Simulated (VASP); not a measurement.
# In32O47 (a cell with a defect) in VASP: single point with PBEsol

Aim: the single point of In32O47 (a cell with a defect) with PBEsol.

All numbers are computed with VASP 6.6.1; they aren't measurements. Logs are shortened: lines on timing, memory, paths and dates and some standing lists are left out, and cuts for length are marked.

**1. The cell of the first run**

The cell holds a defect, 79 atoms: a = 10.161 Å, b = 10.161 Å, c = 10.161 Å, α = 90.00°, β = 90.00°, γ = 90.00°.

**2. Single point, PBEsol**

Contents of INCAR:

```
SYSTEM = In32O47
PREC = Accurate
ENCUT = 520
EDIFF = 1E-6
ISMEAR = -1
SIGMA = 0.05
LREAL = Auto
LASPH = .TRUE.
NELM = 120
ALGO = Normal
ISIF = 2
LWAVE = .FALSE.
LCHARG = .FALSE.
GGA = PS
NBANDS = 394
GGA_COMPAT = .FALSE.
```

Contents of KPOINTS:

```
Automatic mesh
0
G
  1 1 1
  0 0 0
```

Contents of POSCAR:

```
In32O47
1.0
   10.1614380000      0.0000000000      0.0000000000
    0.0000000000     10.1614380000      0.0000000000
    0.0000000000      0.0000000000     10.1614380000
In O
32 47
Direct
    0.2490000000      0.2494000000      0.2489700000
    0.4653700000      0.9982700000      0.2480700000
    0.0341200000      0.9992800000      0.7500400000
    0.2501800000      0.4656600000      0.9995900000
    0.7490900000      0.0325400000      0.0014400000
    0.9995700000      0.2501500000      0.4667300000
    0.0002300000      0.7494200000      0.0333100000
    0.0363900000      0.5009400000      0.2489600000
    0.2473800000      0.0323100000      0.4984800000
    0.4997100000      0.2500500000      0.0350700000
    0.5331100000      0.5012100000      0.2498800000
    0.7510400000      0.5326800000      0.0010700000
    0.2496800000      0.9654200000      0.9997600000
    0.4962600000      0.2431900000      0.5286700000
    0.5319000000      0.9995500000      0.7505300000
    0.9662300000      0.9997400000      0.2497600000
    0.7500900000      0.2490700000      0.2506500000
    0.7581400000      0.4724200000      0.4904000000
    0.2515800000      0.5338500000      0.4994700000
    0.0007200000      0.7508300000      0.5326200000
    0.0013600000      0.2488200000      0.9670900000
    0.2500000000      0.7499800000      0.2493600000
    0.4996900000      0.7515200000      0.4662200000
    0.2508600000      0.2489400000      0.7501300000
    0.4653600000      0.5015100000      0.7516500000
    0.7507100000      0.7513200000      0.7494000000
    0.2491500000      0.7498000000      0.7496100000
    0.7498200000      0.7518200000      0.2478700000
    0.7531000000      0.2448000000      0.7543200000
    0.9658700000      0.5003200000      0.7503700000
    0.7496700000      0.9672400000      0.4994300000
    0.4998300000      0.7492600000      0.9651900000
    0.3887000000      0.1523700000      0.3790400000
    0.1082500000      0.1562600000      0.6185300000
    0.3822400000      0.3898000000      0.1548900000
    0.3826200000      0.6106100000      0.3454800000
    0.6175700000      0.1101100000      0.1550700000
    0.1557600000      0.3813900000      0.3917800000
    0.3575000000      0.3821100000      0.6095900000
    0.1554300000      0.6179400000      0.1086600000
    0.1105400000      0.3457600000      0.1177200000
    0.1168400000      0.1102600000      0.3456300000
    0.3450600000      0.1175800000      0.1090900000
    0.6102700000      0.6536800000      0.1151600000
    0.3898800000      0.8444400000      0.1170800000
    0.8459200000      0.8818500000      0.1089600000
    0.6546300000      0.3819300000      0.1139700000
    0.8824100000      0.1075800000      0.8471600000
    0.6524900000      0.1242700000      0.6106300000
    0.8448600000      0.1189600000      0.3907000000
    0.3795400000      0.1074100000      0.6528500000
    0.8788500000      0.3471100000      0.6170600000
    0.8899400000      0.1541100000      0.1183400000
    0.8849600000      0.3900000000      0.3430800000
    0.8826300000      0.6101900000      0.1548000000
    0.1096200000      0.8448200000      0.8815600000
    0.1184100000      0.6083600000      0.6534600000
    0.1182400000      0.3890700000      0.8441200000
    0.1107200000      0.6543500000      0.3815200000
    0.6177100000      0.8908100000      0.3449100000
    0.1177200000      0.8898000000      0.1540500000
    0.3448400000      0.8817800000      0.3894300000
    0.1534200000      0.8819000000      0.6097600000
    0.3464500000      0.6172600000      0.8892100000
    0.3910300000      0.3449000000      0.8814900000
    0.6091800000      0.1540700000      0.8823500000
    0.1545400000      0.1172700000      0.8897400000
    0.8897600000      0.6538100000      0.8816800000
    0.8814600000      0.8913600000      0.6536200000
    0.6534900000      0.8808600000      0.8898600000
    0.6099900000      0.8486000000      0.6174700000
    0.3899600000      0.6552500000      0.6178200000
    0.8898500000      0.8464200000      0.3815000000
    0.6212500000      0.6043100000      0.8401800000
    0.6126500000      0.3495800000      0.3922800000
    0.3812900000      0.8892500000      0.8455100000
    0.8463600000      0.6189900000      0.6090400000
    0.6546600000      0.6204800000      0.3873200000
    0.8458400000      0.3806800000      0.8905600000
```

Potentials or basis: VASP PAW PBE potentials, release 64 (In_d, O).

On the command line:

```console
$ cat potpaw_PBE.64/In_d/POTCAR potpaw_PBE.64/O/POTCAR > POTCAR
$ mpirun -np 1 vasp_gam > vasp.out
```

OUTCAR:

```text
SYSTEM = In32O47
   PREC = Accurate
   ENCUT = 520
   EDIFF = 1E-6
   ISMEAR = -1
   LREAL = Auto
   LASPH = .TRUE.
   NELM = 120
   ISIF = 2
   GGA = PS

 ion  position               nearest neighbor table
   1  0.249  0.249  0.249-  41 2.17  33 2.18  42 2.18  43 2.18  35 2.19  38 2.19   8 3.35  10 3.35
                             4 3.35   9 3.36   6 3.36   2 3.37  14 3.79  21 3.81  16 3.83  13 3.84
   2  0.465  0.998  0.248-  60 2.13  37 2.14  45 2.19  33 2.20  43 2.23  62 2.23  22 3.34  13 3.36
                            23 3.36   1 3.37  10 3.37   9 3.39  14 3.80  28 3.82   5 3.84  32 3.85
   3  0.034  0.999  0.750-  48 2.14  69 2.14  56 2.20  34 2.21  63 2.22  67 2.22  27 3.35  24 3.36
                             9 3.37  13 3.37  20 3.37  21 3.38  29 3.79  26 3.83   7 3.85   6 3.86
   4  0.250  0.466  1.000-  40 2.13  64 2.14  35 2.21  58 2.21  41 2.22  65 2.23   1 3.35  25 3.36
                             8 3.36  24 3.36  21 3.37  10 3.37  22 3.85  27 3.85  32 3.86  11 3.86
   5  0.749  0.033  0.001-  46 2.12  70 2.15  37 2.20  48 2.21  53 2.23  66 2.24  29 3.31  17 3.35
                            16 3.37  10 3.38  15 3.39  21 3.39  28 3.80   2 3.84  26 3.84  32 3.85
   6  1.000  0.250  0.467-  34 2.12  52 2.19  50 2.20  38 2.21  54 2.23  42 2.23  18 3.34  17 3.35
                             1 3.36   9 3.37  16 3.38   8 3.40  24 3.85  29 3.85  31 3.85  30 3.86
   7  0.000  0.749  0.033-  56 2.13  68 2.14  40 2.20  46 2.20  55 2.23  61 2.23  28 3.35  22 3.36
                             8 3.36  13 3.37  12 3.37  16 3.38  27 3.84  26 3.84  30 3.85   3 3.85
   8  0.036  0.501  0.249-  54 2.13  55 2.14  59 2.19  41 2.20  40 2.22  38 2.25  22 3.33   1 3.35
                             4 3.36   7 3.36  19 3.37   6 3.40  18 3.75  12 3.85  20 3.86  21 3.86
   9  0.247  0.032  0.498-  63 2.13  62 2.13  42 2.19  51 2.20  33 2.24  34 2.25  14 3.33   1 3.36
[... 92 lines left out ...]
  78  0.655  0.620  0.387-  18 2.11  28 2.17  23 2.21  11 2.22
  79  0.846  0.381  0.891-  12 2.14  29 2.17  21 2.21  30 2.23

  LATTYP: Found a simple cubic cell.
 ALAT       =    10.1614380000

  Lattice vectors:

 A1 = (  10.1614380000,   0.0000000000,   0.0000000000)
 A2 = (   0.0000000000,  10.1614380000,   0.0000000000)
 A3 = (   0.0000000000,   0.0000000000,  10.1614380000)

Analysis of symmetry for initial positions (statically):
=====================================================================
 Subroutine PRICEL returns:
 Original cell was already a primitive cell.

 Routine SETGRP: Setting up the symmetry group for a
 simple cubic supercell.

 Subroutine GETGRP returns: Found  1 space group operations
 (whereof  1 operations were pure point group operations)
 out of a pool of 48 trial point group operations.

The static configuration has the point symmetry C_1 .

Analysis of symmetry for dynamics (positions and initial velocities):
=====================================================================
 Subroutine PRICEL returns:
 Original cell was already a primitive cell.

 Routine SETGRP: Setting up the symmetry group for a
[... 252 lines left out ...]
   EFERMI_NEDOS =   21; number of points for ismear=-14 and -15
   IALGO  =     38    algorithm
   IMIX   =      4    mixing-type and parameters
     AMIX     =   0.40;   BMIX     =  1.00
     AMIX_MAG =   1.60;   BMIX_MAG =  1.00
  volume/ion in A,a.u.               =      13.28        89.63
  Fermi-wavevector in a.u.,A,eV,Ry     =   1.429129  2.700662 27.788675  2.042410
  Thomas-Fermi vector in A             =   2.549116
   LORBIT       =      0    0 simple, 1 ext, 2 COOP (PROOUT), +10 PAW based schemes
   GGA     = PS    functional components
   LHFCALC =     F    Hartree Fock is set to
   AEXX    =    0.0000 exact exchange contribution
   IVDW    =     0    specifies the selected vdW correction
   LEPSILON=     F    determine dielectric tensor
   LRPA    =     F    only Hartree local field effects (RPA)
 non-spin polarized calculation
  energy-cutoff  :      520.00
  volume of cell :     1049.22
 maximum number of plane-waves:     14129
 NGX is ok and might be reduce to    80
   NGX = 37   NGY = 37   NGZ = 37

 number of electron     697.9999958 magnetization

 Free energy of the ion-electron system (eV)
  ---------------------------------------------------
  ext. energy  EPLUGINS =         0.00000000
  ---------------------------------------------------
  free energy    TOTEN  =      -468.75301362 eV

  energy without entropy =     -468.75301356  energy(sigma->0) =     -468.75301359

 E-fermi :   6.7328     XC(G=0): -11.1940

 val. band max:        5.8294977840   @ k =   0.0000   0.0000   0.0000
 cond. band min:       7.6359909907   @ k =   0.0000   0.0000   0.0000
 fundamental gap:      1.8064932066
 Fermi energy:         6.7328209017

 k-point     1 :       0.0000    0.0000    0.0000
  band No.  band energies     occupation
      1     -12.5212      2.00000
      2     -12.2144      2.00000
      3     -12.1089      2.00000
      4     -12.0820      2.00000
      5     -12.0632      2.00000
      6     -12.0447      2.00000
[... 353 lines left out ...]
    360      10.5475      0.00000
    361      10.5792      0.00000
 [bands above 361 left out]

------------------------ aborting loop because EDIFF is reached ----------------------------------------

  FORCE on cell =-STRESS in cart. coord.  units (eV):
  Direction    XX          YY          ZZ          XY          YZ          ZX
  --------------------------------------------------------------------------------------
  -------------------------------------------------------------------------------------
  Total        9.5134713     10.3080758      9.8897836      0.3538662     -1.4490618     -0.1997846
  in kB       14.5272725     15.7406503     15.1019092      0.5403612     -2.2127480     -0.3050754
  external PRESSURE =      15.1232773 kB  Pullay stress =       0.0000000 kB

 VOLUME and BASIS-vectors are now :
 -----------------------------------------------------------------------------
  energy-cutoff  :      520.00
  volume of cell :     1049.22
      direct lattice vectors                 reciprocal lattice vectors
    10.161438000  0.000000000  0.000000000     0.098411268  0.000000000  0.000000000
     0.000000000 10.161438000  0.000000000     0.000000000  0.098411268  0.000000000
     0.000000000  0.000000000 10.161438000     0.000000000  0.000000000  0.098411268

 POSITION                                       TOTAL-FORCE (eV/Angst)
 -----------------------------------------------------------------------------------
      2.53020      2.53426      2.52989        -0.022695     -0.022606     -0.020992
      4.72883     10.14386      2.52075        -0.030550     -0.042635     -0.024050
      0.34671     10.15412      7.62148         0.045569     -0.049489      0.026773
      2.54219      4.73178     10.15727        -0.079575      0.053532      0.087002
      7.61183      0.33065      0.01463         0.084202     -0.042793      0.077681
     10.15707      2.54188      4.74265         0.073652     -0.090521     -0.120006
[... 71 lines left out ...]
      6.65229      6.30497      3.93573         0.027015     -0.110349      0.138107
      8.59495      3.86826      9.04937        -0.198144     -0.016560     -0.132228
 -----------------------------------------------------------------------------------
    total drift:                                0.000920      0.009203     -0.025869

  FREE ENERGIE OF THE ION-ELECTRON SYSTEM (eV)
  ---------------------------------------------------
  free  energy   TOTEN  =      -468.7530136152 eV

  energy  without entropy=     -468.7530135608  energy(sigma->0) =     -468.75301359
```

It took 25 min on 1 thread of AMD EPYC 7R43 (Zen 3), shared host; peak memory 0.94 GiB.

What came out:

* Free energy: -468.7530 eV
* Pressure: 1.5 GPa
* Largest force: 0.634 eV/Å
* Band gap on the k mesh: 1.81 eV

Forces on the atoms (eV/Å):
```
In  -0.023 -0.023 -0.021
In  -0.031 -0.043 -0.024
In   0.046 -0.049  0.027
In  -0.080  0.054  0.087
In   0.084 -0.043  0.078
In   0.074 -0.091 -0.120
In   0.035  0.048  0.050
In   0.048  0.040 -0.035
In  -0.057 -0.051 -0.063
In  -0.024 -0.056  0.143
In  -0.063  0.102 -0.085
In   0.078  0.053  0.147
In  -0.030 -0.036  0.039
In  -0.233 -0.348 -0.289
In  -0.079 -0.118  0.084
In   0.024 -0.035 -0.042
In   0.103 -0.089 -0.089
In   0.277  0.176 -0.324
In  -0.112  0.137 -0.119
In   0.062  0.057 -0.063
In   0.059 -0.071  0.050
In  -0.031  0.029 -0.032
In  -0.038  0.073 -0.100
In  -0.151 -0.099  0.085
In  -0.454  0.346  0.276
In   0.091  0.108  0.011
In  -0.068  0.064  0.035
In   0.049  0.056 -0.041
In   0.334 -0.335  0.224
In   0.118  0.092  0.068
In   0.101 -0.109 -0.107
In  -0.092  0.108  0.089
O    0.092  0.097  0.068
O   -0.028  0.112 -0.002
O    0.049  0.031  0.015
O    0.044 -0.082  0.021
O   -0.007  0.019  0.020
O    0.074  0.012  0.124
O    0.373  0.021  0.045
O    0.051 -0.032 -0.050
O   -0.052 -0.031 -0.020
O   -0.007 -0.008 -0.011
O   -0.006  0.025 -0.049
O   -0.028  0.013 -0.059
O    0.069 -0.040 -0.023
O   -0.052  0.003 -0.044
O    0.016 -0.002 -0.035
O   -0.067  0.032 -0.084
O   -0.012  0.334  0.055
O   -0.075  0.030  0.108
O    0.092  0.072  0.033
O   -0.259  0.009  0.090
O    0.012  0.058 -0.019
O   -0.054  0.016  0.049
O   -0.017 -0.078  0.027
O   -0.036 -0.040 -0.020
O   -0.008 -0.090  0.028
O   -0.002  0.035 -0.085
O   -0.049  0.012  0.039
O    0.009  0.047  0.016
O   -0.006  0.038  0.036
O   -0.014  0.014  0.062
O    0.050  0.009 -0.039
O    0.039 -0.072 -0.010
O    0.188  0.024 -0.160
O   -0.026  0.182 -0.134
O    0.046  0.031  0.006
O   -0.044 -0.006 -0.035
O   -0.039  0.027  0.028
O    0.026 -0.036  0.004
O   -0.029 -0.005  0.003
O    0.146 -0.113  0.044
O    0.008 -0.045  0.042
O   -0.107 -0.328 -0.286
O   -0.076  0.005  0.358
O    0.042  0.029 -0.078
O   -0.175 -0.148 -0.020
O    0.027 -0.110  0.138
O   -0.198 -0.017 -0.132
```

Levels at points of the mesh, in eV from the valence-band top:
| k point | band 346 | band 347 | band 348 | band 349 | band 350 | band 351 | band 352 | band 353 |
| --- | --- | --- | --- | --- | --- | --- | --- | --- |
| (0.00, 0.00, 0.00) | -0.63 | -0.62 | -0.61 | 0.00 | 1.81 | 2.98 | 3.04 | 3.15 |

Caveat: the k points lie up to 0.62 Å⁻¹ apart; the PAW data sets were made with another functional, which shifts forces and pressure a little; spin-orbit coupling is left out, which moves the levels of the heavy elements.
